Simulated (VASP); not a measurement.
# Mn (P6_3/mmc) in VASP: single point with PBEsol

Aim: the single point of Mn with PBEsol.

Everything below comes from runs of VASP 6.6.1. Logs are shortened: lines on timing, memory, paths and dates and some standing lists are left out, and cuts for length are marked.

## 1. The cell of the first run

Symmetry: P6_3/mmc, No. 194, hexagonal system. The conventional cell has a = 2.474 Å, b = 2.474 Å, c = 8.213 Å, α = 90.00°, β = 90.00°, γ = 120.00°. Within 2.6 Å of Mn (site symmetry 3m) lie 7 Mn at 1.93 to 2.47 Å.

## 2. Single point, PBEsol

Contents of INCAR:

```
SYSTEM = Mn
PREC = Accurate ; ENCUT = 520
EDIFF = 1E-6 ; ISMEAR = 0
SIGMA = 0.1 ; LREAL = .FALSE.
LASPH = .TRUE. ; NELM = 100
ALGO = Normal ; ISIF = 2
LWAVE = .FALSE. ; LCHARG = .TRUE.
GGA = PS ; LELF = .TRUE.
LVHAR = .TRUE. ; NBANDS = 34
```

Contents of KPOINTS:

```
Automatic mesh
0
G
  18 18 6
  0 0 0
```

Contents of POSCAR:

```
Mn
1.0
    2.4741440545      0.0000000000      0.0000000000
   -1.2370720272      2.1426716039      0.0000000000
    0.0000000000      0.0000000000      8.2125830583
Mn
4
Direct
    0.6666666667      0.3333333333      0.1323706938
    0.3333333333      0.6666666667      0.6323706938
    0.6666666667      0.3333333333      0.3676293062
    0.3333333333      0.6666666667      0.8676293062
```

Potentials or basis: VASP PAW PBE potentials, release 64 (Mn_pv).

The run is started by

```bash
> cat potpaw_PBE.64/Mn_pv/POTCAR > POTCAR
> mpirun -np 1 vasp_std > vasp.out
```

OUTCAR:

```text
SYSTEM = Mn
   PREC = Accurate
   ENCUT = 520
   EDIFF = 1E-6
   ISMEAR = 0
   LREAL = .FALSE.
   LASPH = .TRUE.
   NELM = 100
   ISIF = 2
   GGA = PS

 ion  position               nearest neighbor table
   1  0.667  0.333  0.132-   3 1.93   4 2.60   4 2.60   4 2.60   3 3.14   3 3.14   3 3.14   3 3.14
                             3 3.14   3 3.14
   2  0.333  0.667  0.632-   4 1.93   3 2.60   3 2.60   3 2.60   4 3.14   4 3.14   4 3.14   4 3.14
                             4 3.14   4 3.14
   3  0.667  0.333  0.368-   1 1.93   2 2.60   2 2.60   2 2.60   1 3.14   1 3.14   1 3.14   1 3.14
                             1 3.14   1 3.14
   4  0.333  0.667  0.868-   2 1.93   1 2.60   1 2.60   1 2.60   2 3.14   2 3.14   2 3.14   2 3.14
                             2 3.14   2 3.14

  LATTYP: Found a hexagonal cell.
 ALAT       =     2.4741440545
 C/A-ratio  =     3.3193633343

  Lattice vectors:

 A1 = (   2.4741440545,   0.0000000000,   0.0000000000)
 A2 = (  -1.2370720272,   2.1426716039,   0.0000000000)
 A3 = (   0.0000000000,   0.0000000000,   8.2125830583)

Analysis of symmetry for initial positions (statically):
=====================================================================
 Subroutine PRICEL returns:
 Original cell was already a primitive cell.

 Routine SETGRP: Setting up the symmetry group for a
 hexagonal supercell.

 Subroutine GETGRP returns: Found 24 space group operations
 (whereof 12 operations were pure point group operations)
 out of a pool of 24 trial point group operations.

The static configuration has the point symmetry D_3d.
 The point group associated with its full space group is D_6h.

Analysis of symmetry for dynamics (positions and initial velocities):
=====================================================================
 Subroutine PRICEL returns:
 Original cell was already a primitive cell.

 Routine SETGRP: Setting up the symmetry group for a
 hexagonal supercell.

 Subroutine GETGRP returns: Found 24 space group operations
 (whereof 12 operations were pure point group operations)
 out of a pool of 24 trial point group operations.

The dynamic configuration has the point symmetry D_3d.
 The point group associated with its full space group is D_6h.

 Subroutine INISYM returns: Found 24 space group operations
 (whereof 12 operations are pure point group operations),
 and found     1 'primitive' translations

----------------------------------------------------------------------------------------

                                     Primitive cell

  volume of cell :      43.5372

  direct lattice vectors                    reciprocal lattice vectors
     2.474144054  0.000000000  0.000000000     0.404180184  0.233353538  0.000000000
    -1.237072027  2.142671604  0.000000000     0.000000000  0.466707076  0.000000000
     0.000000000  0.000000000  8.212583058     0.000000000  0.000000000  0.121764370

  length of vectors
     2.474144054  2.474144055  8.212583058     0.466707076  0.466707076  0.121764370

  position of ions in fractional coordinates (direct lattice)
     0.666666667  0.333333333  0.132370694
     0.333333333  0.666666667  0.632370694
     0.666666667  0.333333333  0.367629306
     0.333333333  0.666666667  0.867629306

  ion indices of the primitive-cell ions
   primitive index   ion index
                 1           1
                 2           2
                 3           3
                 4           4

----------------------------------------------------------------------------------------

 KPOINTS: Automatic mesh

Automatic generation of k-mesh.
 Grid dimensions read from file:
 generate k-points for:   18   18    6

 Generating k-lattice:

  Cartesian coordinates                     Fractional coordinates (reciprocal lattice)
     0.022454455  0.012964085  0.000000000     0.055555556  0.000000000  0.000000000
     0.000000000  0.025928171  0.000000000     0.000000000  0.055555556  0.000000000
     0.000000000  0.000000000  0.020294062     0.000000000  0.000000000  0.166666667

  Length of vectors
     0.025928171  0.025928171  0.020294062

  Shift w.r.t. Gamma in fractional coordinates (k-lattice)
     0.000000000  0.000000000  0.000000000

 Subroutine IBZKPT returns following result:
 ===========================================

 Found    148 irreducible k-points:

 Following reciprocal coordinates:
            Coordinates               Weight
  0.000000  0.000000  0.000000      1.000000
  0.055556  0.000000  0.000000      6.000000
  0.111111  0.000000  0.000000      6.000000
  0.166667  0.000000  0.000000      6.000000
  0.222222  0.000000  0.000000      6.000000
  0.277778  0.000000  0.000000      6.000000
[... 16 lines left out ...]
  0.333333  0.111111  0.000000     12.000000
  0.388889  0.111111  0.000000     12.000000
 [... further k-points ...]
   k-points           NKPTS =    148   k-points in BZ     NKDIM =    148   number of bands    NBANDS=     34
   number of dos      NEDOS =    301   number of ions     NIONS =      4
   total plane-waves  NPLWV =  20736
   dimension x,y,z NGX =    18 NGY =   18 NGZ =   64
   dimension x,y,z NGXF=    36 NGYF=   36 NGZF=  128
   ions per type =               4
   NGX,Y,Z   is equivalent  to a cutoff of  12.09, 12.09, 12.96 a.u.
   NGXF,Y,Z  is equivalent  to a cutoff of  24.19, 24.19, 25.91 a.u.
 SYSTEM =  Mn
   PREC   = accura    normal or accurate (medium, high low for compatibility)
   ISTART =      0    job   : 0-new  1-cont  2-samecut
   ICHARG =      2    charge: 1-file 2-atom 10-const
   ISPIN  =      1    spin polarized calculation?
   LNONCOLLINEAR =      F non collinear calculations
   LSORBIT =      F    spin-orbit coupling
   LASPH  =      T    aspherical Exc in radial PAW
   ENCUT  =  520.0 eV  38.22 Ry    6.18 a.u.   4.60  4.60 15.27*2*pi/ulx,y,z
   NELM   =    100;   NELMIN=  2; NELMDL= -5     # of ELM steps
   EDIFF  = 0.1E-05   stopping-criterion for ELM
   LREAL  =      F    real-space projection
   EDIFFG = 0.1E-04   stopping-criterion for IOM
   NSW    =      0    number of steps for IOM
   IBRION =     -1    ionic relax: 0-MD 1-quasi-New 2-CG
   NFREE  =      0    steps in history (QN), initial steepest desc. (CG)
   ISIF   =      2    stress and relaxation
   ISYM   =      2    0-nonsym 1-usesym 2-fastsym
   POTIM  = 0.5000    time-step for ionic-motion
   TEBEG  =    0.0;   TEEND  =   0.0 temperature during run
   PSTRESS=    0.0 pullay stress
   NELECT =      52.0000    total number of electrons
   NUPDOWN=      -1.0000    fix difference up-down
   EMIN   =  10.00;   EMAX   =-10.00  energy-range for DOS
   EFERMI =   0.00;   METHOD = LEGACY
   ISMEAR =     0;   SIGMA  =   0.10  broadening in eV -4-tet -1-fermi 0-gaus
   EFERMI_NEDOS =   21; number of points for ismear=-14 and -15
   IALGO  =     38    algorithm
   IMIX   =      4    mixing-type and parameters
     AMIX     =   0.40;   BMIX     =  1.00
     AMIX_MAG =   1.60;   BMIX_MAG =  1.00
  volume/ion in A,a.u.               =      10.88        73.45
  Fermi-wavevector in a.u.,A,eV,Ry     =   1.736957  3.282373 41.049061  3.017021
  Thomas-Fermi vector in A             =   2.810273
   LORBIT       =      0    0 simple, 1 ext, 2 COOP (PROOUT), +10 PAW based schemes
   GGA     = PS    functional components
   LHFCALC =     F    Hartree Fock is set to
   AEXX    =    0.0000 exact exchange contribution
   IVDW    =     0    specifies the selected vdW correction
   LEPSILON=     F    determine dielectric tensor
   LRPA    =     F    only Hartree local field effects (RPA)
 non-spin polarized calculation
 Gauss-broadening in eV      SIGMA  =   0.10
  energy-cutoff  :      520.00
  volume of cell :       43.54
 maximum number of plane-waves:      1194
   NGX =  9   NGY =  9   NGZ = 31

 number of electron      52.0000010 magnetization

 Free energy of the ion-electron system (eV)
  ---------------------------------------------------
  ext. energy  EPLUGINS =         0.00000000
  ---------------------------------------------------
  free energy    TOTEN  =       -37.30246658 eV

  energy without entropy =      -37.27883925  energy(sigma->0) =      -37.29065291

 E-fermi :  10.2892     XC(G=0): -14.0317

 val. band max:       10.2793189955   @ k =   0.3889   0.1111   0.3333
 cond. band min:      10.2901026234   @ k =   0.4444   0.1111   0.3333
 fundamental gap:      0.0107836279
 Fermi energy:        10.2892155835

 k-point     1 :       0.0000    0.0000    0.0000
  band No.  band energies     occupation
      1     -38.6478      2.00000
      2     -38.4087      2.00000
      3     -37.2963      2.00000
      4     -37.2963      2.00000
      5     -37.2702      2.00000
      6     -37.2702      2.00000
[... 26 lines left out ...]
     33      11.8081      0.00000
     34      11.8081      0.00000

 k-point     2 :       0.0556    0.0000    0.0000
  band No.  band energies     occupation
      1     -38.6429      2.00000
      2     -38.4073      2.00000
      3     -37.3152      2.00000
      4     -37.3011      2.00000
      5     -37.2896      2.00000
      6     -37.2742      2.00000
[... 26 lines left out ...]
     33      11.7607      0.00000
     34      11.7862      0.00000

 k-point     3 :       0.1111    0.0000    0.0000
  band No.  band energies     occupation
      1     -38.6288      2.00000
      2     -38.4033      2.00000
      3     -37.3696      2.00000
      4     -37.3449      2.00000
      5     -37.3149      2.00000
      6     -37.2857      2.00000
[... 26 lines left out ...]
     33      11.7277      0.00000
     34      12.3964      0.00000

 k-point     4 :       0.1667    0.0000    0.0000
  band No.  band energies     occupation
      1     -38.6067      2.00000
      2     -38.3978      2.00000
      3     -37.4529      2.00000
      4     -37.4288      2.00000
      5     -37.3358      2.00000
      6     -37.3035      2.00000
[... 26 lines left out ...]
     33      11.6513      0.00000
     34      12.3974      0.00000

 k-point     5 :       0.2222    0.0000    0.0000
  band No.  band energies     occupation
      1     -38.5788      2.00000
      2     -38.3919      2.00000
      3     -37.5547      2.00000
      4     -37.5300      2.00000
      5     -37.3612      2.00000
      6     -37.3407      2.00000
[... 621 lines left out ...]
 k-point    22 :       0.2778    0.1111    0.0000
  band No.  band energies     occupation
      1     -38.5084      2.00000
      2     -38.3841      2.00000
      3     -37.7582      2.00000
      4     -37.7339      2.00000
      5     -37.5291      2.00000
      6     -37.5043      2.00000
[... 26 lines left out ...]
     33      12.3542      0.00000
     34      12.3989      0.00000

 k-point    23 :       0.3333    0.1111    0.0000
  band No.  band energies     occupation
      1     -38.4821      2.00000
      2     -38.3851      2.00000
      3     -37.8298      2.00000
      4     -37.8001      2.00000
      5     -37.5954      2.00000
      6     -37.5650      2.00000
[... 26 lines left out ...]
     33      12.7719      0.00000
     34      13.1497      0.00000

 k-point    24 :       0.3889    0.1111    0.0000
  band No.  band energies     occupation
      1     -38.4629      2.00000
      2     -38.3880      2.00000
      3     -37.8761      2.00000
      4     -37.8432      2.00000
      5     -37.6385      2.00000
      6     -37.6045      2.00000
[... 26 lines left out ...]
     33      13.0110      0.00000
     34      13.8891      0.00000

 [... further k-points ...]
[... 5 lines left out ...]
  --------------------------------------------------------------------------------------
  -------------------------------------------------------------------------------------
  Total       -0.0558406     -0.0558406      2.0344800     -0.0000000     -0.0000000      0.0000000
  in kB       -2.0549456     -2.0549456     74.8692764     -0.0000000     -0.0000000      0.0000000
  external PRESSURE =      23.5864617 kB  Pullay stress =       0.0000000 kB

 VOLUME and BASIS-vectors are now :
 -----------------------------------------------------------------------------
  energy-cutoff  :      520.00
  volume of cell :       43.54
      direct lattice vectors                 reciprocal lattice vectors
     2.474144054  0.000000000  0.000000000     0.404180184  0.233353538  0.000000000
    -1.237072027  2.142671604  0.000000000     0.000000000  0.466707076  0.000000000
     0.000000000  0.000000000  8.212583058     0.000000000  0.000000000  0.121764370

 POSITION                                       TOTAL-FORCE (eV/Angst)
 -----------------------------------------------------------------------------------
      1.23707      0.71422      1.08711         0.000000      0.000000     -0.572054
     -0.00000      1.42845      5.19340         0.000000     -0.000000     -0.572054
      1.23707      0.71422      3.01919         0.000000      0.000000      0.572054
     -0.00000      1.42845      7.12548        -0.000000     -0.000000      0.572054
 -----------------------------------------------------------------------------------
    total drift:                               -0.000000      0.000000     -0.000000

  FREE ENERGIE OF THE ION-ELECTRON SYSTEM (eV)
  ---------------------------------------------------
  free  energy   TOTEN  =       -37.3024665789 eV

  energy  without entropy=      -37.2788392464  energy(sigma->0) =      -37.29065291
```

It took 2.3 min on 1 thread of Intel Xeon 6975P-C, shared host; peak memory 0.27 GiB.

Results:

| Property | Result |
| --- | --- |
| Free energy | -37.3025 eV |
| Pressure | 2.4 GPa |
| Largest force | 0.572 eV/Å |
| Band gap on the k mesh | zero (band 26 reaches 11.42 eV, above the bottom of band 27 at 9.64 eV) |

Forces on the atoms (eV/Å):
```
Mn   0.000  0.000 -0.572
Mn   0.000  0.000 -0.572
Mn   0.000  0.000  0.572
Mn   0.000  0.000  0.572
```

Stress tensor (GPa, compression positive):
```
-0.21  0.00  0.00
 0.00 -0.21  0.00
 0.00  0.00  7.49
```

Caveat: the PAW data sets were made with another functional, which shifts forces and pressure a little; the run has no spin polarisation.
